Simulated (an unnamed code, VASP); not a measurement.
## Ni in VASP and in the unnamed code

File INCAR:

```
SYSTEM = Ni
ALGO     = Normal         ! electronic algorithm
EDIFF    = 1E-6           ! SCF threshold, eV
EDIFFG   = -0.01          ! ionic threshold
ENCUT    = 600            ! plane-wave cutoff, eV
IBRION   = 2              ! ionic algorithm
ISIF     = 3              ! what is computed and relaxed
ISMEAR   = -1             ! smearing method
LASPH    = .TRUE.         ! aspherical terms in the spheres
LCHARG   = .FALSE.        ! write CHGCAR
LREAL    = .FALSE.        ! projectors in reciprocal space
LWAVE    = .FALSE.        ! write WAVECAR
NELM     = 60             ! most SCF steps
NSW      = 80             ! ionic steps
PREC     = Accurate       ! precision mode
SIGMA    = 0.1            ! smearing width, eV
```

File KPOINTS:

```
k-points
0
G
  14 14 14
  0 0 0
```

Contents of POSCAR:

```
Ni
1.0
    2.2775907947      0.0000000000      0.0000000000
    0.0000000000      2.2775907947      0.0000000000
    0.0000000000      0.0000000000      2.2775907947
Ni
1
Direct
    0.0000000000      0.0000000000      0.0000000000
```

Input for the unnamed code:

```yaml
crystal:
  lattice:
    - [2.2775907947, 0.0, 0.0]
    - [0.0, 2.2775907947, 0.0]
    - [0.0, 0.0, 2.2775907947]
  atoms:
    - { symbol: Ni, position: [0.0, 0.0, 0.0] }
hamiltonian:
  xc: lda
  pseudopotentials:
    kind: paw
    paw:
      Ni: "pseudopotentials/Ni.paw"
basis:
  ecutwfc: 420
  fft_grid_basis: typed
kpoints:
  mp_grid: { grid: [14, 14, 14], shift: [0, 0, 0] }
magnetization:
  spin_polarized: false
scf:
  occupations: { method: fermi_dirac, width: 0.1 }
relax:
  max_steps: 60
  f_tol: 0.01
  cell: {}
```

Alike in both runs: task relaxation of cell and atoms; functional LDA; k mesh 14 × 14 × 14; occupations fermi-dirac, width 0.1 eV; no spin polarisation.

```csv
,VASP,unnamed code
version,VASP 6.6.1,unnamed code
potentials or method,"VASP PAW LDA potentials, release 64 (Ni), cutoff 600 eV","plane waves (420 eV) with PAW, scalar-relativistic"
valence electrons in the cell,10,18
```

The unnamed code gave:

```
relaxed volume (Å³/atom)                                     : 11.53
relaxed cell length with the largest relative difference (Å) : 2.259
```

Problem. Estimate VASP's values.

Solution. Relaxed volume (Å³/atom): 11.51; relaxed cell length with the largest relative difference (Å): 2.258.

LDA's correlation is that of Perdew and Zunger in VASP and of Perdew and Wang (1992) in the unnamed code. VASP's potentials hold 10 valence electrons a cell and the unnamed code's 18, so a difference there can come from the potentials and not from the codes.

Time and hardware:

- unnamed code: 4 s of wall time on 2 threads of an Arm Neoverse V1, started by `dft run input.yaml --threads 2 --pin off --max-ram 5120MiB --backend cpu --events-out ev --progress --plain --runs-dir out`.

Each time is that of a single run on a shared host, so it is rough. The unnamed code's time covers its whole relaxation, of 5 steps. The unnamed code was a development build. These times show the scale of the cost.
